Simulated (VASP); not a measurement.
A run of VASP 6.6.1 is set up as follows.

The input INCAR:

```
ALGO = Normal
EDIFF = 1E-8
ENCUT = 400
GGA = PS
GGA_COMPAT = False
ISIF = 2
ISMEAR = -1
LASPH = True
LCHARG = False
LEFG = True
LREAL = False
LWAVE = False
NBANDS = 19
NELM = 120
PREC = Accurate
SIGMA = 0.05
```

Contents of KPOINTS:

```
k-points
0
Gamma
  14 14 7
```

POSCAR

```
Cd
1.0
    2.9490837830      0.0000000000      0.0000000000
   -1.4745418915      2.5539814739      0.0000000000
    0.0000000000      0.0000000000      5.6176500000
Cd
2
Direct
    0.3333333333      0.6666666667      0.2500000000
    0.6666666667      0.3333333333      0.7500000000
```

Potentials or basis: VASP PAW PBE potentials, release 64 (Cd).

Command:

```sh
$ cat potpaw_PBE.64/Cd/POTCAR > POTCAR
$ mpirun -np 1 vasp_std > vasp.out
```

(1) Predict the band gap on the k mesh.

(2) Estimate the pressure.

Results:

(1) zero (bands 12 and 13 overlap by 4.50 eV).

(2) -0.6 GPa.

Caveat: the cell differs from its parent crystal (equal xx and yy strain of -1 %); without QUAD_EFG the Cq values of the log hold for a quadrupole moment of 1 mb, not for the nuclei; the PAW data sets were made with another functional, which shifts forces and pressure a little.

The VASP run behind this (2 atoms in its input) took 47 s (wall time) on one MPI rank of AMD EPYC (Zen 3). The host was shared, so the time is rough.
